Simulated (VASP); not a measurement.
# AlN (P6_3mc) in VASP: single point with PBE

Aim: the single point of AlN with PBE.

Program: VASP 6.6.1. These are calculated values, not measurements. Logs are shortened: lines on timing, memory, paths and dates and some standing lists are left out, and cuts for length are marked.

### Step 1. The cell of the first run

The structure is hexagonal, space group P6_3mc (No. 186). Conventional cell: a = 3.130 Å, b = 3.130 Å, c = 5.018 Å, α = 90.00°, β = 90.00°, γ = 120.00°. Al (site symmetry 3m) has 4 N at 1.90 to 1.91 Å within 2.5 Å. N (site symmetry 3m) has 4 Al at 1.90 to 1.91 Å within 2.5 Å.

### Step 2. Single point, PBE

File INCAR:

```
ALGO = Normal
EDIFF = 1E-6
ENCUT = 600
GGA = PE
GGA_COMPAT = False
ISIF = 2
ISMEAR = -1
LASPH = True
LCHARG = True
LELF = True
LREAL = False
LVHAR = True
LWAVE = False
NBANDS = 46
NELM = 120
PREC = Accurate
SIGMA = 0.01
```

File KPOINTS:

```
k-points
0
Gamma
  2 2 3
```

File POSCAR:

```
AlN
1.0
    6.2604124050      0.0000000574      0.0000000000
   -3.1302062522      5.4216761513      0.0000000000
    0.0000000000      0.0000000000      5.0180581700
Al N
8 8
Direct
    0.3333333333      0.1666666667      0.4992348500
    0.1666666667      0.3333333333      0.9992348500
    0.3333333333      0.6666666667      0.4992348500
    0.1666666667      0.8333333333      0.9992348500
    0.8333333333      0.1666666667      0.4992348500
    0.6666666667      0.3333333333      0.9992348500
    0.8333333333      0.6666666667      0.4992348500
    0.6666666667      0.8333333333      0.9992348500
    0.3333333333      0.1666666667      0.8807651500
    0.1666666667      0.3333333333      0.3807651500
    0.3333333333      0.6666666667      0.8807651500
    0.1666666667      0.8333333333      0.3807651500
    0.8333333333      0.1666666667      0.8807651500
    0.6666666667      0.3333333333      0.3807651500
    0.8333333333      0.6666666667      0.8807651500
    0.6666666667      0.8333333333      0.3807651500
```

Potentials or basis: VASP PAW PBE potentials, release 64 (Al, N).

Run with:

```sh
$ cat potpaw_PBE.64/Al/POTCAR potpaw_PBE.64/N/POTCAR > POTCAR
$ mpirun -np 1 vasp_std > vasp.out
```

OUTCAR:

```text
EDIFF = 1E-6
   ENCUT = 600
   GGA = PE
   ISIF = 2
   ISMEAR = -1
   LASPH = True
   LREAL = False
   NELM = 120
   PREC = Accurate

 ion  position               nearest neighbor table
   1  0.333  0.167  0.499-  10 1.90  12 1.90  14 1.90   9 1.91   2 3.09   2 3.09   4 3.09   4 3.09
                             6 3.09   6 3.09   3 3.13   3 3.13   7 3.13   7 3.13   5 3.13   5 3.13
   2  0.167  0.333  0.999-   9 1.90  11 1.90  13 1.90  10 1.91   1 3.09   1 3.09   3 3.09   3 3.09
                             5 3.09   5 3.09   4 3.13   4 3.13   8 3.13   8 3.13   6 3.13   6 3.13
   3  0.333  0.667  0.499-  12 1.90  10 1.90  16 1.90  11 1.91   4 3.09   4 3.09   2 3.09   2 3.09
                             8 3.09   8 3.09   1 3.13   1 3.13   5 3.13   5 3.13   7 3.13   7 3.13
   4  0.167  0.833  0.999-  11 1.90   9 1.90  15 1.90  12 1.91   3 3.09   3 3.09   1 3.09   1 3.09
                             7 3.09   7 3.09   2 3.13   2 3.13   6 3.13   6 3.13   8 3.13   8 3.13
   5  0.833  0.167  0.499-  14 1.90  16 1.90  10 1.90  13 1.91   6 3.09   6 3.09   8 3.09   8 3.09
                             2 3.09   2 3.09   7 3.13   7 3.13   3 3.13   3 3.13   1 3.13   1 3.13
   6  0.667  0.333  0.999-  13 1.90  15 1.90   9 1.90  14 1.91   5 3.09   5 3.09   7 3.09   7 3.09
                             1 3.09   1 3.09   8 3.13   8 3.13   4 3.13   4 3.13   2 3.13   2 3.13
   7  0.833  0.667  0.499-  16 1.90  14 1.90  12 1.90  15 1.91   8 3.09   8 3.09   6 3.09   6 3.09
                             4 3.09   4 3.09   5 3.13   5 3.13   1 3.13   1 3.13   3 3.13   3 3.13
   8  0.667  0.833  0.999-  15 1.90  13 1.90  11 1.90  16 1.91   7 3.09   7 3.09   5 3.09   5 3.09
                             3 3.09   3 3.09   6 3.13   6 3.13   2 3.13   2 3.13   4 3.13   4 3.13
   9  0.333  0.167  0.881-   2 1.90   4 1.90   6 1.90   1 1.91
[... 14 lines left out ...]
 A1 = (   6.2604124050,   0.0000000574,   0.0000000000)
 A2 = (  -3.1302062522,   5.4216761513,   0.0000000000)
 A3 = (   0.0000000000,   0.0000000000,   5.0180581700)

Analysis of symmetry for initial positions (statically):
=====================================================================
 Subroutine PRICEL returns following result:

  LATTYP: Found a hexagonal cell.
 ALAT       =     3.1302062025
 C/A-ratio  =     1.6031078611

  Lattice vectors:

 A1 = (   3.1302062025,   0.0000000287,   0.0000000000)
 A2 = (  -1.5651031261,   2.7108380756,   0.0000000000)
 A3 = (   0.0000000000,   0.0000000000,   5.0180581700)

   4 primitive cells build up your supercell.

 Routine SETGRP: Setting up the symmetry group for a
 hexagonal supercell.

 Subroutine GETGRP returns: Found 12 space group operations
 (whereof  6 operations were pure point group operations)
 out of a pool of 24 trial point group operations.

The static configuration has the point symmetry C_3v.
 The point group associated with its full space group is C_6v.

[... 118 lines left out ...]
   NELECT =      64.0000    total number of electrons
   NUPDOWN=      -1.0000    fix difference up-down
   EMIN   =  10.00;   EMAX   =-10.00  energy-range for DOS
   EFERMI =   0.00;   METHOD = LEGACY
   ISMEAR =    -1;   SIGMA  =   0.01  broadening in eV -4-tet -1-fermi 0-gaus
   EFERMI_NEDOS =   21; number of points for ismear=-14 and -15
   IALGO  =     38    algorithm
   IMIX   =      4    mixing-type and parameters
     AMIX     =   0.40;   BMIX     =  1.00
     AMIX_MAG =   1.60;   BMIX_MAG =  1.00
  volume/ion in A,a.u.               =      10.65        71.84
  Fermi-wavevector in a.u.,A,eV,Ry     =   1.181347  2.232422 18.988023  1.395580
  Thomas-Fermi vector in A             =   2.317622
   LORBIT       =      0    0 simple, 1 ext, 2 COOP (PROOUT), +10 PAW based schemes
   GGA     = PE    functional components
   LHFCALC =     F    Hartree Fock is set to
   AEXX    =    0.0000 exact exchange contribution
   IVDW    =     0    specifies the selected vdW correction
   LEPSILON=     F    determine dielectric tensor
   LRPA    =     F    only Hartree local field effects (RPA)
 non-spin polarized calculation
  energy-cutoff  :      600.00
  volume of cell :      170.32
 maximum number of plane-waves:      5702
   NGX = 25   NGY = 25   NGZ = 21

 number of electron      63.9999992 magnetization

 Free energy of the ion-electron system (eV)
  ---------------------------------------------------
  ext. energy  EPLUGINS =         0.00000000
  ---------------------------------------------------
  free energy    TOTEN  =      -119.00162661 eV

  energy without entropy =     -119.00162661  energy(sigma->0) =     -119.00162661

 E-fermi :   6.1997     XC(G=0): -10.8237

 val. band max:        5.9778277101   @ k =   0.0000   0.0000   0.0000
 cond. band min:      10.0165462469   @ k =   0.0000   0.0000   0.0000
 fundamental gap:      4.0387185368
 Fermi energy:         6.1996719401

 k-point     1 :       0.0000    0.0000    0.0000
  band No.  band energies     occupation
      1      -9.0931      2.00000
      2      -7.1772      2.00000
      3      -7.1772      2.00000
      4      -7.1772      2.00000
      5      -7.0078      2.00000
      6      -6.5013      2.00000
[... 177 lines left out ...]
     43      14.7017      0.00000
     44      14.7017      0.00000
 [bands above 44 left out]

------------------------ aborting loop because EDIFF is reached ----------------------------------------

  FORCE on cell =-STRESS in cart. coord.  units (eV):
  Direction    XX          YY          ZZ          XY          YZ          ZX
  --------------------------------------------------------------------------------------
  -------------------------------------------------------------------------------------
  Total       -0.3335932     -0.3335932     -0.6404630     -0.0000000      0.0000000      0.0000000
  in kB       -3.1380190     -3.1380190     -6.0246580     -0.0000000      0.0000000      0.0000000
  external PRESSURE =      -4.1002320 kB  Pullay stress =       0.0000000 kB

 VOLUME and BASIS-vectors are now :
 -----------------------------------------------------------------------------
  energy-cutoff  :      600.00
  volume of cell :      170.32
      direct lattice vectors                 reciprocal lattice vectors
     6.260412405  0.000000057  0.000000000     0.159733885  0.092222403  0.000000000
    -3.130206252  5.421676151  0.000000000    -0.000000002  0.184444804  0.000000000
     0.000000000  0.000000000  5.018058170     0.000000000  0.000000000  0.199280273

 POSITION                                       TOTAL-FORCE (eV/Angst)
 -----------------------------------------------------------------------------------
      1.56510      0.90361      2.50519         0.000000      0.000000     -0.015184
     -0.00000      1.80723      5.01422        -0.000000     -0.000000     -0.015184
     -0.00000      3.61445      2.50519        -0.000000     -0.000000     -0.015184
     -1.56510      4.51806      5.01422        -0.000000     -0.000000     -0.015184
      4.69531      0.90361      2.50519         0.000000     -0.000000     -0.015184
      3.13021      1.80723      5.01422        -0.000000     -0.000000     -0.015184
[... 8 lines left out ...]
      3.13021      3.61445      4.41973        -0.000000      0.000000      0.015184
      1.56510      4.51806      1.91070        -0.000000      0.000000      0.015184
 -----------------------------------------------------------------------------------
    total drift:                                0.000000      0.000000      0.002068

  FREE ENERGIE OF THE ION-ELECTRON SYSTEM (eV)
  ---------------------------------------------------
  free  energy   TOTEN  =      -119.0016266124 eV

  energy  without entropy=     -119.0016266124  energy(sigma->0) =     -119.00162661
```

stdout:

```text
POSCAR found type information on POSCAR AlN
 POSCAR found :  2 types and      16 ions
 scaLAPACK will be used
 LDA part: xc-table for (Slater+PW92), standard interpolation
 POSCAR, INCAR and KPOINTS ok, starting setup
 FFT: planning ... GRIDC
 FFT: planning ... GRID_SOFT
 FFT: planning ... GRID
 WAVECAR not read
 entering main loop
```

Run time: 64 s. Hardware: 1 thread of Intel Xeon (Emerald Rapids), shared host; peak memory 0.3 GiB.

Results:

| Property | Result |
| --- | --- |
| Free energy | -119.0016 eV |
| Pressure | -0.4 GPa |
| Largest force | 0.015 eV/Å |
| Band gap on the k mesh | 4.04 eV |

Forces in eV/Å, atoms in the order of the input:
```
Al   0.000  0.000 -0.015
Al   0.000  0.000 -0.015
Al   0.000  0.000 -0.015
Al   0.000  0.000 -0.015
Al   0.000  0.000 -0.015
Al   0.000  0.000 -0.015
Al   0.000  0.000 -0.015
Al   0.000  0.000 -0.015
N    0.000  0.000  0.015
N    0.000  0.000  0.015
N    0.000  0.000  0.015
N    0.000  0.000  0.015
N    0.000  0.000  0.015
N    0.000  0.000  0.015
N    0.000  0.000  0.015
N    0.000  0.000  0.015
```

Stress tensor (GPa, compression positive):
```
-0.31  0.00  0.00
 0.00 -0.31  0.00
 0.00  0.00 -0.60
```

Levels at points of the mesh, in eV from the valence-band top:
| k point | band 30 | band 31 | band 32 | band 33 | band 34 | band 35 |
| --- | --- | --- | --- | --- | --- | --- |
| (0.00, 0.00, 0.00) | -0.20 | -0.20 | 0.00 | 4.04 | 5.75 | 5.75 |
| (0.50, 0.00, 0.00) | -0.43 | -0.41 | -0.41 | 5.70 | 5.70 | 6.05 |

Caveat: the k points lie up to 0.58 Å⁻¹ apart.
